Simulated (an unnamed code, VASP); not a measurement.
MgO: VASP beside the unnamed code

```xyz
12
Lattice="5.5231 0.0000 0.0000 0.0000 5.5231 0.0000 0.0000 0.0000 5.5231" Properties=species:S:1:pos:R:3 pbc="T T T"
Mg    1.3808   -0.0140    2.7615
Mg    0.0000    2.7756    1.3808
Mg    2.7615    4.1423    0.0000
Mg    4.1423   -0.0140    2.7615
Mg    0.0000    2.7756    4.1423
Mg    2.7615    1.3808    0.0000
O     1.3808    2.8127    0.0000
O     2.7615   -0.0512    1.3808
O     0.0000    4.1423    2.7615
O     4.1423    2.8127    0.0000
O     2.7615   -0.0512    4.1423
O     0.0000    1.3808    2.7615
```

Change from the starting cell: mode 14 frozen in at -0.029 Å and mode 24 at +0.029 Å (largest displacements).

Alike in both runs: task single point; functional LDA; k mesh 4 × 4 × 4; occupations gaussian, width 0.05 eV; no spin polarisation.

|  | VASP | unnamed code |
| --- | --- | --- |
| version | VASP 6.6.1 | unnamed code |
| potentials or method | VASP PAW LDA potentials, release 64 (Mg, O), cutoff 520 eV | scalar-relativistic, plane waves, PAW |
| valence electrons in the cell | 48 | 96 |

```csv
,VASP,unnamed code,unnamed code less VASP
gap on the k mesh at the Fermi level (eV),2.85,2.86,+0.009
least direct gap on the mesh (eV),2.85,2.86,+0.009
pressure (GPa),-0.6,0.1,+0.72
rms of the force components (eV/Å),0.215,0.210,-0.0053
```

LDA's correlation is that of Perdew and Zunger in VASP and of Perdew and Wang (1992) in the unnamed code. Atom by atom the forces differ by 0.005 eV/Å (rms over components). VASP's potentials hold 48 valence electrons a cell and the unnamed code's 96, so a difference there can come from the potentials and not from the codes.

Run times:

|  | VASP | unnamed code |
| --- | --- | --- |
| wall time | not given | 6.1 s |
| run on | 1 core | 4 threads |
| processor | Intel Xeon 6975P-C | Arm Neoverse V1 |
| launch command | `mpirun -np 1 vasp_std > vasp.out` | `dft run input.yaml --threads 4 --pin off --max-ram 8192MiB --backend cpu --events-out ev --progress --plain --runs-dir out` |

Each time is that of a single run on a shared host, so it is rough. A time includes anything else that the run computed. The unnamed code was a development build.
